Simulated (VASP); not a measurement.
Write the native input for VASP 6.6.1 that does the following.

| Item | Value |
| --- | --- |
| Task | single point |
| Functional | PBE |
| Potentials or basis | VASP PAW PBE potentials, release 64 (Pa, Te) |
| Cutoff | 520 eV |
| k mesh | 8 × 8 × 8 |
| Occupations | gaussian, width 0.05 eV |
| Spin | collinear spin |
| Starting moments | [0.5, 0.0] μB |
| Hubbard terms | Pa f U = 3.0 eV |
| Dipole correction | no |
| Further INCAR settings | ALGO = Fast; EDIFF = 1e-06; NBANDS = 20 |

The structure of PaTe lies in POSCAR:

```
PaTe
1.0
    2.1607633418      1.2475172971      3.9711519793
   -2.1607633418      1.2475172971      3.9711519793
    0.0000000000     -2.4950345940      3.9711519794
Pa Te
1 1
Direct
    0.5000000000      0.5000000000      0.5000000000
    0.0000000000      0.0000000000      0.0000000000
```

These files were run (other wordings do the same):

INCAR

```
SYSTEM = PaTe
ALGO = Fast ; EDIFF = 1E-6
ENCUT = 520 ; GGA = PE
ISIF = 2 ; ISMEAR = 0
ISPIN = 2 ; LASPH = .TRUE.
LCHARG = .FALSE. ; LDAU = .TRUE.
LDAUJ = 0 0 ; LDAUL = 3 -1
LDAUPRINT = 1 ; LDAUTYPE = 2
LDAUU = 3 0 ; LMAXMIX = 6
LORBIT = 11 ; LREAL = .FALSE.
LWAVE = .FALSE. ; MAGMOM = 0.5 0
NBANDS = 20 ; NELM = 150
PREC = Accurate ; SIGMA = 0.05
```

KPOINTS

```
k-points
0
G
  8 8 8
  0 0 0
```

Potentials or basis: VASP PAW PBE potentials, release 64 (Pa, Te).

Launch:

```sh
$ cat potpaw_PBE.64/Pa/POTCAR potpaw_PBE.64/Te/POTCAR > POTCAR
$ mpirun -np 1 vasp_std > vasp.out
```

Results of the run:

* Pressure: -1.6 GPa
* Net moment: 1.75 μB per cell
* Site moments: Pa +1.62; Te -0.05 μB
* Valence electrons inside the program's atomic spheres: Pa 10.49; Te 3.49

Caveat: the U is typed as a test and isn't derived for this compound.

Wall time 11 min on 1 thread of Intel(R) Xeon(R) Platinum 8488C (Sapphire Rapids), on a shared host, peak memory 0.37 GiB.
